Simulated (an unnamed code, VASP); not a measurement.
One calculation of GaP, two programs

Contents of INCAR:

```
  PREC = Accurate
  ENCUT = 400
  EDIFF = 1E-6
  ISMEAR = 0
  SIGMA = 0.05
  LREAL = False
  LASPH = True
  NELM = 120
  ALGO = Normal
  ISIF = 2
  LWAVE = False
  LCHARG = False
  LDIPOL = True
  IDIPOL = 3
  DIPOL = 0.5 0.5 0.367
  GGA = PE
  IVDW = 12
  NBANDS = 26
  GGA_COMPAT = False
  NELMDL = -8
```

KPOINTS

```
regular mesh
0
Gamma
  9 9 1
```

File POSCAR:

```
GaP
1.0
    3.8812079030      0.0000000000      0.0000000000
   -1.9406039515      3.3612246414      0.0000000000
    0.0000000000      0.0000000000     18.2936108563
Ga P
2 2
Direct
    0.3333333333      0.6666666667      0.2676784516
    0.3333333333      0.6666666667      0.4877993156
    0.6666666667      0.3333333333      0.2459875218
    0.6666666667      0.3333333333      0.4661083859
```

Input for the unnamed code:

```yaml
crystal:
  lattice:
    - [3.881207903, 0.0, 0.0]
    - [-1.9406039515, 3.3612246414, 0.0]
    - [0.0, 0.0, 18.2936108563]
  atoms:
    - { symbol: Ga, position: [0.3333333333, 0.6666666667, 0.2676784516] }
    - { symbol: P, position: [0.6666666667, 0.3333333333, 0.2459875218] }
    - { symbol: Ga, position: [0.3333333333, 0.6666666667, 0.4877993156] }
    - { symbol: P, position: [0.6666666667, 0.3333333333, 0.4661083859] }
basis:
  ecutwfc: 420
kpoints:
  mp_grid: { grid: [9, 9, 1] }
hamiltonian:
  xc: pbe
  pseudopotentials: { kind: paw, paw: { folder: soft_1 } }
  dispersion: d3bj
scf:
  occupations: { method: gaussian, width: 0.05 }
output:
  forces: true
  eigenvalues: true
efield:
  axis: 3
  dipole_correction: true
  ramp_width: 0.04
```

Alike in both runs: task single point; functional PBE; dispersion D3(BJ); k mesh 9 × 9 × 1; occupations gaussian, width 0.05 eV; no spin polarisation.

```csv
,VASP,unnamed code
version,VASP 6.6.1,unnamed code
potentials or method,"VASP PAW PBE potentials, release 64 (Ga_d, P), cutoff 400 eV","scalar-relativistic, plane waves, PAW"
valence electrons in the cell,36,36
```

```csv
,VASP,unnamed code,unnamed code less VASP
gap on the k mesh at the Fermi level (eV),0.76,0.74,-0.013
least direct gap on the mesh (eV),0.85,0.84,-0.007
rms of the force components (eV/Å),0.043,0.043,-0.0008
```

How long it took:

|  | unnamed code | VASP |
| --- | --- | --- |
| wall time | 14 s | not given |
| run on | 1 thread | 1 core |
| processor | Arm Neoverse N1 | AMD EPYC 7R43 (Zen 3) |
| launch command | `dft run input.yaml --threads 1 --pin off --max-ram 3072MiB --backend cpu --events-out ev --progress --plain --runs-dir out` | `mpirun -np 1 vasp_std > vasp.out` |

Each run was timed once on a host shared with other jobs, which can slow it. A run may also have computed things that aren't shown. The unnamed code was a development build. These times show the scale of the cost.
